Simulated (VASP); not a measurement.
# Na3LaO3 (R-3m) in VASP: further runs

The runs below take Na3LaO3 through single point, with PBE.

Everything below comes from runs of VASP 6.6.1. Logs are shortened: lines on timing, memory, paths and dates and some standing lists are left out, and cuts for length are marked.

**1. The cell of the first run**

The structure is trigonal, space group R-3m (No. 166). Conventional cell: a = 6.586 Å, b = 6.586 Å, c = 10.174 Å, α = 90.00°, β = 90.00°, γ = 120.00°. Within 3.1 Å of Na (site symmetry 2/m) lie 4 O at 2.31 to 2.55 Å. Within 2.7 Å of La (site symmetry -3m) lie 2 O at 2.07 Å. Within 3.4 Å of O (site symmetry -3m) lie 6 Na at 2.55 Å and 2 O at 3.02 Å. Within 2.7 Å of O (site symmetry 3m) lie 1 La at 2.07 Å and 3 Na at 2.31 Å.

The cell was generated, and may not be a known phase.

**2. Single point, PBE**

The input, INCAR:

```
SYSTEM = Na3LaO3
ALGO = Normal ; EDIFF = 1E-6
ENCUT = 600 ; GGA = PE
GGA_COMPAT = .False. ; ISIF = 2
ISMEAR = 0 ; LASPH = .True.
LCHARG = .False. ; LMAXMIX = 6
LREAL = .False. ; LWAVE = .False.
NBANDS = 34 ; NELM = 200
PREC = Accurate ; SIGMA = 0.15
```

The input, KPOINTS:

```
k-points
0
Gamma
  3 3 3
  0 0 0
```

The input, POSCAR:

```
Na3LaO3
1.0
    3.2930557308      1.9012466126      3.3913045526
   -3.2930557308      1.9012466126      3.3913045526
    0.0000000000     -3.8024932253      3.3913045526
Na La O
3 1 3
Direct
    0.0000000000      0.0000000000      0.5000000000
    0.5000000000      0.0000000000      0.0000000000
    0.0000000000      0.5000000000      0.0000000000
    0.5000000000      0.5000000000      0.5000000000
    0.0000000000      0.0000000000      0.0000000000
    0.7036484595      0.7036484595      0.7036484595
    0.2963515405      0.2963515405      0.2963515405
```

Potentials or basis: VASP PAW PBE potentials, release 64 (Na_pv, La, O).

Launch:

```sh
$ cat potpaw_PBE.64/Na_pv/POTCAR potpaw_PBE.64/La/POTCAR potpaw_PBE.64/O/POTCAR > POTCAR
$ mpirun -np 1 vasp_std > vasp.out
```

OUTCAR:

```text
SYSTEM = Na3LaO3
   EDIFF = 1E-6
   ENCUT = 600
   GGA = PE
   ISIF = 2
   ISMEAR = 0
   LASPH = .True.
   LREAL = .False.
   NELM = 200
   PREC = Accurate

 ion  position               nearest neighbor table
   1  0.000  0.000  0.500-   6 2.31   7 2.31
   2  0.500  0.000  0.000-   6 2.31   7 2.31
   3  0.000  0.500  0.000-   6 2.31   7 2.31
   4  0.500  0.500  0.500-   6 2.07   7 2.07
   5  0.000  0.000  0.000-
   6  0.704  0.704  0.704-   4 2.07   1 2.31   3 2.31   2 2.31
   7  0.296  0.296  0.296-   4 2.07   1 2.31   3 2.31   2 2.31

  LATTYP: Found a trigonal (rhomboedric) cell.
 ALAT       =     5.0950859950
 COS(alpha) =     0.1645410418

  Lattice vectors:

 A1 = (   3.2930557308,   1.9012466126,   3.3913045526)
 A2 = (  -3.2930557308,   1.9012466126,   3.3913045526)
 A3 = (   0.0000000000,  -3.8024932253,   3.3913045526)

Analysis of symmetry for initial positions (statically):
=====================================================================
 Subroutine PRICEL returns:
 Original cell was already a primitive cell.

 Routine SETGRP: Setting up the symmetry group for a
 trigonal (rhombohedral) supercell.

 Subroutine GETGRP returns: Found 12 space group operations
 (whereof 12 operations were pure point group operations)
 out of a pool of 12 trial point group operations.

The static configuration has the point symmetry D_3d.

Analysis of symmetry for dynamics (positions and initial velocities):
=====================================================================
 Subroutine PRICEL returns:
 Original cell was already a primitive cell.

 Routine SETGRP: Setting up the symmetry group for a
 trigonal (rhombohedral) supercell.

 Subroutine GETGRP returns: Found 12 space group operations
 (whereof 12 operations were pure point group operations)
 out of a pool of 12 trial point group operations.

The dynamic configuration has the point symmetry D_3d.

 Subroutine INISYM returns: Found 12 space group operations
 (whereof 12 operations are pure point group operations),
 and found     1 'primitive' translations

----------------------------------------------------------------------------------------

                                     Primitive cell

[... 81 lines left out ...]
   EDIFF  = 0.1E-05   stopping-criterion for ELM
   LREAL  =      F    real-space projection
   EDIFFG = 0.1E-04   stopping-criterion for IOM
   NSW    =      0    number of steps for IOM
   IBRION =     -1    ionic relax: 0-MD 1-quasi-New 2-CG
   NFREE  =      0    steps in history (QN), initial steepest desc. (CG)
   ISIF   =      2    stress and relaxation
   ISYM   =      2    0-nonsym 1-usesym 2-fastsym
   POTIM  = 0.5000    time-step for ionic-motion
   TEBEG  =    0.0;   TEEND  =   0.0 temperature during run
   PSTRESS=    0.0 pullay stress
   NELECT =      50.0000    total number of electrons
   NUPDOWN=      -1.0000    fix difference up-down
   EMIN   =  10.00;   EMAX   =-10.00  energy-range for DOS
   EFERMI =   0.00;   METHOD = LEGACY
   ISMEAR =     0;   SIGMA  =   0.15  broadening in eV -4-tet -1-fermi 0-gaus
   EFERMI_NEDOS =   21; number of points for ismear=-14 and -15
   IALGO  =     38    algorithm
   IMIX   =      4    mixing-type and parameters
     AMIX     =   0.40;   BMIX     =  1.00
     AMIX_MAG =   1.60;   BMIX_MAG =  1.00
  volume/ion in A,a.u.               =      18.20       122.82
  Fermi-wavevector in a.u.,A,eV,Ry     =   1.198615  2.265054 19.547184  1.436677
  Thomas-Fermi vector in A             =   2.334499
   LORBIT       =      0    0 simple, 1 ext, 2 COOP (PROOUT), +10 PAW based schemes
   GGA     = PE    functional components
   LHFCALC =     F    Hartree Fock is set to
   AEXX    =    0.0000 exact exchange contribution
   IVDW    =     0    specifies the selected vdW correction
   LEPSILON=     F    determine dielectric tensor
   LRPA    =     F    only Hartree local field effects (RPA)
 non-spin polarized calculation
 Gauss-broadening in eV      SIGMA  =   0.15
  energy-cutoff  :      600.00
  volume of cell :      127.40
 maximum number of plane-waves:      4315
 NGX is ok and might be reduce to    42

 number of electron      49.9999987 magnetization

 Free energy of the ion-electron system (eV)
  ---------------------------------------------------
  ext. energy  EPLUGINS =         0.00000000
  ---------------------------------------------------
  free energy    TOTEN  =       -33.14511920 eV

  energy without entropy =      -33.13792439  energy(sigma->0) =      -33.14152179

 E-fermi :   2.9978     XC(G=0):  -8.6261

 val. band max:        2.8683540000   @ k =   0.0000   0.0000   0.0000
 cond. band min:       3.0608857776   @ k =   0.0000   0.0000   0.0000
 fundamental gap:      0.1925317777
 Fermi energy:         2.9977890041

 k-point     1 :       0.0000    0.0000    0.0000
  band No.  band energies     occupation
      1     -29.1119      2.00000
      2     -20.4352      2.00000
      3     -20.4352      2.00000
      4     -20.3966      2.00000
      5     -20.2134      2.00000
      6     -20.1447      2.00000
[... 211 lines left out ...]
     33       6.4921      0.00000
     34       6.7160      0.00000

------------------------ aborting loop because EDIFF is reached ----------------------------------------

  FORCE on cell =-STRESS in cart. coord.  units (eV):
  Direction    XX          YY          ZZ          XY          YZ          ZX
  --------------------------------------------------------------------------------------
  -------------------------------------------------------------------------------------
  Total        0.2034547      0.2034547     -0.1619583      0.0000000      0.0000000      0.0000000
  in kB        2.5587195      2.5587195     -2.0368467      0.0000000      0.0000000      0.0000000
  external PRESSURE =       1.0268641 kB  Pullay stress =       0.0000000 kB

 VOLUME and BASIS-vectors are now :
 -----------------------------------------------------------------------------
  energy-cutoff  :      600.00
  volume of cell :      127.40
      direct lattice vectors                 reciprocal lattice vectors
     3.293055731  1.901246613  3.391304553     0.151834661  0.087661782  0.098290592
    -3.293055731  1.901246613  3.391304553    -0.151834661  0.087661782  0.098290592
     0.000000000 -3.802493225  3.391304553     0.000000000 -0.175323565  0.098290592

 POSITION                                       TOTAL-FORCE (eV/Angst)
 -----------------------------------------------------------------------------------
      0.00000     -1.90125      1.69565         0.000000      0.000000      0.000000
      1.64653      0.95062      1.69565         0.000000     -0.000000      0.000000
     -1.64653      0.95062      1.69565        -0.000000      0.000000      0.000000
      0.00000     -0.00000      5.08696        -0.000000      0.000000      0.000000
      0.00000      0.00000      0.00000        -0.000000      0.000000      0.000000
      0.00000     -0.00000      7.15886        -0.000000      0.000000     -0.052346
      0.00000     -0.00000      3.01505        -0.000000     -0.000000      0.052346
 -----------------------------------------------------------------------------------
    total drift:                               -0.000000      0.000000     -0.000000

  FREE ENERGIE OF THE ION-ELECTRON SYSTEM (eV)
  ---------------------------------------------------
  free  energy   TOTEN  =       -33.1451191951 eV

  energy  without entropy=      -33.1379243889  energy(sigma->0) =      -33.14152179
```

OSZICAR:

```text
N       E                     dE             d eps       ncg     rms          rms(c)
DAV:   1     0.613787230088E+03    0.61379E+03   -0.25003E+04   416   0.221E+03
DAV:   2     0.104942803403E+03   -0.50884E+03   -0.45951E+03   450   0.467E+02
DAV:   3    -0.311935591942E+02   -0.13614E+03   -0.12808E+03   642   0.209E+02
DAV:   4    -0.426107382140E+02   -0.11417E+02   -0.11350E+02   654   0.644E+01
DAV:   5    -0.430906842142E+02   -0.47995E+00   -0.47905E+00   738   0.115E+01    0.177E+01
DAV:   6    -0.345992824962E+02    0.84914E+01   -0.74639E+01   696   0.484E+01    0.117E+01
DAV:   7    -0.335006949024E+02    0.10986E+01   -0.13779E+01   612   0.325E+01    0.480E+00
DAV:   8    -0.332403005527E+02    0.26039E+00   -0.16585E+00   664   0.723E+00    0.312E+00
DAV:   9    -0.331420183018E+02    0.98282E-01   -0.48278E-01   686   0.464E+00    0.137E+00
DAV:  10    -0.331420228035E+02   -0.45016E-05   -0.95613E-02   520   0.176E+00    0.329E-01
DAV:  11    -0.331465369097E+02   -0.45141E-02   -0.29378E-02   656   0.101E+00    0.326E-01
DAV:  12    -0.331455942947E+02    0.94262E-03   -0.14756E-02   656   0.563E-01    0.171E-01
DAV:  13    -0.331451313131E+02    0.46298E-03   -0.28345E-03   648   0.354E-01    0.496E-02
DAV:  14    -0.331451245627E+02    0.67503E-05   -0.53198E-04   640   0.114E-01    0.282E-02
DAV:  15    -0.331451236036E+02    0.95914E-06   -0.52891E-05   688   0.492E-02    0.158E-02
DAV:  16    -0.331451207542E+02    0.28495E-05   -0.83070E-06   600   0.220E-02    0.101E-02
DAV:  17    -0.331451193677E+02    0.13865E-05   -0.12869E-05   502   0.213E-02    0.335E-03
DAV:  18    -0.331451191951E+02    0.17253E-06   -0.10442E-06   296   0.572E-03
   1 F= -.33145119E+02 E0= -.33141522E+02  d E =-.719481E-02
```

It took 88 s on 1 thread of Intel Xeon 8481C, shared host; peak memory 0.27 GiB.

What came out:

| Property | Result |
| --- | --- |
| Free energy | -33.1451 eV |
| Pressure | 0.1 GPa |
| Largest force | 0.052 eV/Å |
| Band gap on the k mesh | 0.19 eV |

Forces in eV/Å, atoms in the order of the input:
```
Na   0.000  0.000  0.000
Na   0.000  0.000  0.000
Na   0.000  0.000  0.000
La   0.000  0.000  0.000
O    0.000  0.000  0.000
O    0.000  0.000 -0.052
O    0.000  0.000  0.052
```

Stress tensor (GPa, compression positive):
```
 0.26  0.00  0.00
 0.00  0.26  0.00
 0.00  0.00 -0.20
```

Levels at points of the mesh, in eV from the valence-band top:
| k point | band 21 | band 22 | band 23 | band 24 | band 25 | band 26 | band 27 | band 28 | band 29 | band 30 |
| --- | --- | --- | --- | --- | --- | --- | --- | --- | --- | --- |
| (0.00, 0.00, 0.00) | -2.19 | -1.40 | -0.79 | -0.79 | 0.00 | 0.19 | 1.85 | 1.85 | 3.10 | 3.14 |

Caveat: the k points lie up to 0.42 Å⁻¹ apart; semilocal functionals underestimate gaps, and a narrow one can read as zero; spin-orbit coupling is left out, which moves the levels of the heavy elements.

**3. Single point, PBE**

This run uses another cell than the first one, of 17.38 Å³/atom.

The input, INCAR:

```
SYSTEM = Na3LaO3
PREC = Accurate
ENCUT = 600
EDIFF = 1E-6
ISMEAR = 0
SIGMA = 0.15
LREAL = .FALSE.
LASPH = .TRUE.
NELM = 200
ALGO = Normal
ISIF = 2
LWAVE = .FALSE.
LCHARG = .FALSE.
GGA = PE
NBANDS = 34
GGA_COMPAT = .FALSE.
LMAXMIX = 6
```

The input, KPOINTS:

```
Automatic mesh
0
G
  3 3 3
  0 0 0
```

The input, POSCAR:

```
Na3LaO3
1.0
    3.1508882803      1.8191661968      3.5380237481
   -3.1508882803      1.8191661968      3.5380237481
    0.0000000000     -3.6383323936      3.5380237481
Na La O
3 1 3
Direct
    0.7284306991      0.7284306991      0.7284306991
    0.2715693009      0.2715693009      0.2715693009
    0.5000000000      0.5000000000      0.5000000000
    0.0000000000      0.0000000000      0.0000000000
    0.0000000000      0.0000000000      0.5000000000
    0.5000000000      0.0000000000      0.0000000000
    0.0000000000      0.5000000000      0.0000000000
```

Potentials or basis: VASP PAW PBE potentials, release 64 (Na_pv, La, O).

Launch:

```sh
$ cat potpaw_PBE.64/Na_pv/POTCAR potpaw_PBE.64/La/POTCAR potpaw_PBE.64/O/POTCAR > POTCAR
$ mpirun -np 1 vasp_std > vasp.out
```

Wall time 44 s (1 thread of Intel Xeon 8481C, shared host); peak memory 0.26 GiB.

The run converged. Its results:

```
Free energy            : -34.5065 eV
Pressure               : 0.4 GPa
Largest force          : 0.117 eV/Å
Band gap on the k mesh : 0.39 eV (least direct gap 0.54 eV)
```

Forces on the atoms (eV/Å):
```
Na   0.000  0.000 -0.117
Na   0.000  0.000  0.117
Na   0.000  0.000  0.000
La   0.000  0.000  0.000
O    0.000  0.000  0.000
O    0.000  0.000  0.000
O    0.000  0.000  0.000
```

Stress tensor (GPa, compression positive):
```
0.22 0.00 0.00
0.00 0.22 0.00
0.00 0.00 0.61
```

Levels at points of the mesh, in eV from the valence-band top:
```
           k point  band 22  band 23  band 24  band 25  band 26  band 27  band 28  band 29
(0.00, 0.00, 0.00)    -0.24    -0.24    -0.18    -0.15     0.39     3.52     3.52     4.37
```

Caveat: the k points lie up to 0.43 Å⁻¹ apart; semilocal functionals underestimate gaps, and a narrow one can read as zero; spin-orbit coupling is left out, which moves the levels of the heavy elements. A k mesh can miss the band edges.
